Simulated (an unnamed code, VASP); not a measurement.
**PtSe2: VASP beside the unnamed code**

```xyz
6
Lattice="3.7070 0.0000 0.0000 -1.8535 3.2104 0.0000 0.0000 0.0000 22.7982" Properties=species:S:1:pos:R:3 pbc="T T T"
Se    1.8535    1.0701    4.5000
Se    0.0000    2.1403    7.1491
Se   -0.6178    4.2805   10.8091
Se   -2.4714    5.3506   13.4582
Pt    0.0000    0.0000    5.8245
Pt   -2.4714    3.2104   12.1336
```

Alike in both runs: task single point; functional PBE; dispersion D3(BJ); k mesh 9 × 9 × 1; occupations gaussian, width 0.05 eV; no spin polarisation.

```csv
,VASP,unnamed code
version,VASP 6.6.1,unnamed code
potentials or method,"VASP PAW PBE potentials, release 64 (Se, Pt)","scalar-relativistic, plane waves, PAW"
plane-wave cutoff (eV),520,420
valence electrons in the cell,44,100
```

The unnamed code gave:

* gap on the k mesh at the Fermi level (eV): 1.04
* least direct gap on the mesh (eV): 1.21
* rms of the force components (eV/Å): 0.035

Question: Estimate VASP's values.

Answer: gap on the k mesh at the Fermi level (eV): 1.04; least direct gap on the mesh (eV): 1.20; rms of the force components (eV/Å): 0.035.

VASP's potentials hold 44 valence electrons a cell and the unnamed code's 100, so a difference there can come from the potentials and not from the codes.

Spin-orbit coupling is off throughout.

Run times:

- unnamed code: 12 s of wall time on 2 threads of an AMD EPYC 9R45 (Zen 5), started by `dft run input.yaml --threads 2 --pin off --max-ram 6144MiB --backend cpu --events-out ev --progress --plain --runs-dir out`.

Each run was timed once on a shared host, so it is rough. A time includes anything else that the run computed. The unnamed code was a development build. These times show the scale of the cost.
